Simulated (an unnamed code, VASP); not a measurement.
One calculation of Ga, two programs

```
CELL_PARAMETERS angstrom
2.25623 -3.79390 0.00000
2.25623 3.79390 0.00000
0.00000 0.00000 4.46103
ATOMIC_POSITIONS crystal
Ga 0.84435 0.15565 0.08459
Ga 0.65565 0.34435 0.58459
Ga 0.15565 0.84435 0.91541
Ga 0.34435 0.65565 0.41541
```

Alike in both runs: functional PBEsol; k mesh 9 × 9 × 7; occupations fermi-dirac, width 0.05 eV; no spin polarisation.

The unnamed code relaxed the structure, and its values are those at the end. VASP's run is a single point on that final structure, the one shown.

```csv
,VASP,unnamed code
version,VASP 6.6.1,unnamed code
potentials or method,"VASP PAW PBE potentials, release 64 (Ga_d), cutoff 520 eV","all-electron LAPW, scalar-relativistic"
```

```csv
,VASP,unnamed code,unnamed code less VASP
pressure (GPa),0.1,0.0,-0.07
```

VASP's potentials were made for PBE, not for PBEsol. The unnamed code ran all-electron here, and VASP with PAW potentials.

How long it took:

- unnamed code: 6.0 min of wall time on 1 thread of an Intel Xeon Platinum 8259CL (Skylake/Cascade Lake), started by `dft run input.yaml --threads 1 --pin off --max-ram 3072MiB --backend cpu --events-out ev --progress --plain --runs-dir out`.

Each time is that of a single run on a shared host, so it is rough. The unnamed code's time covers its whole relaxation, of 6 steps. The unnamed code was a development build.
